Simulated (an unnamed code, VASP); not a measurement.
## One calculation of TaRh3, two programs

INCAR

```
ALGO = Normal
EDIFF = 1E-6
ENCUT = 400
GGA = PE
GGA_COMPAT = F
ISIF = 2
ISMEAR = -4
ISPIN = 2
LASPH = T
LCHARG = F
LDAU = T
LDAUJ = 0 0
LDAUL = -1 2
LDAUPRINT = 1
LDAUTYPE = 2
LDAUU = 0 2.12
LMAXMIX = 4
LORBIT = 11
LREAL = F
LWAVE = F
MAGMOM = 0.2 0.2 0.2 0.2
NBANDS = 40
NELM = 200
PREC = Accurate
SIGMA = 0.1
```

KPOINTS

```
k-points
0
Gamma
  5 5 5
```

POSCAR

```
TaRh3
1.0
    3.8658370000      0.0594100000     -0.0049570000
    0.0594100000      3.8917010000     -0.1342260000
   -0.0049570000     -0.1342260000      3.8562450000
Ta Rh
1 3
Direct
    0.0086040000      0.5162490000      0.5215850000
    0.5013960000      0.9855490000      0.4855000000
    0.5074620000      0.5065240000      0.9706560000
    0.9660360000      0.9843410000      0.9996310000
```

Input for the unnamed code:

```yaml
crystal:
  lattice:
    - [3.865837, 0.05941, -0.004957]
    - [0.05941, 3.891701, -0.134226]
    - [-0.004957, -0.134226, 3.856245]
  atoms:
    - { symbol: Ta, position: [0.008604, 0.516249, 0.521585], spin: 0.2 }
    - { symbol: Rh, position: [0.501396, 0.985549, 0.4855], spin: 0.2 }
    - { symbol: Rh, position: [0.507462, 0.506524, 0.970656], spin: 0.2 }
    - { symbol: Rh, position: [0.966036, 0.984341, 0.999631], spin: 0.2 }
kpoints:
  mp_grid: { grid: [5, 5, 5], shift: [0.0, 0.0, 0.0] }
magnetization:
  spin_polarized: true
scf:
  occupations: { method: tetrahedron_uncorrected }
  algorithm: density_mixing
hamiltonian:
  pseudopotentials: { kind: paw }
  xc: pbe
  hubbard:
    sites: [{ species: Rh, l: d, u_eff: 2.12 }]
    projectors: all-electron-ortho-atomic
basis:
  ecutwfc: 420
output:
  forces: true
  stress: true
  eigenvalues: true
  write_density: true
  write_potential: true
  elf: true
  volumetric_format: npy
```

Alike in both runs: task single point; functional PBE; k mesh 5 × 5 × 5; collinear spin; Hubbard terms Rh d U = 2.12 eV.

|  | VASP | unnamed code |
| --- | --- | --- |
| version | VASP 6.6.1 | unnamed code |
| potentials or method | VASP PAW PBE potentials, release 64 (Ta_pv, Rh_pv) | PAW plane waves |
| plane-wave cutoff (eV) | 400 | 420 |
| occupations | tetrahedron | tetrahedron-uncorrected |
| valence electrons in the cell | 56 | 64 |

|  | VASP | unnamed code | unnamed code less VASP |
| --- | --- | --- | --- |
| gap on the k mesh at the Fermi level (eV) | none | none | - |
| pressure (GPa) | 7.0 | 11.2 | +4.22 |
| traceless stress, the component that is largest in VASP (GPa) | 12.09 | 12.45 | +0.359 |
| rms of the force components (eV/Å) | 0.880 | 0.943 | +0.0635 |
| net moment per atom (μB) | 0.00 | 0.00 | 0.000 |

The programs project onto different local orbitals, so the same U acts differently, and such runs can settle in different states. Atom by atom the forces differ by 0.065 eV/Å (rms over components). A gap of «none» marks a metal or a gap that the smearing closes. VASP's potentials hold 56 valence electrons a cell and the unnamed code's 64, so a difference there can come from the potentials and not from the codes. The unnamed code's warnings: band table not solved further, filled band counts differ across k points, seeded moment not kept.

Neither program's run includes spin-orbit coupling.
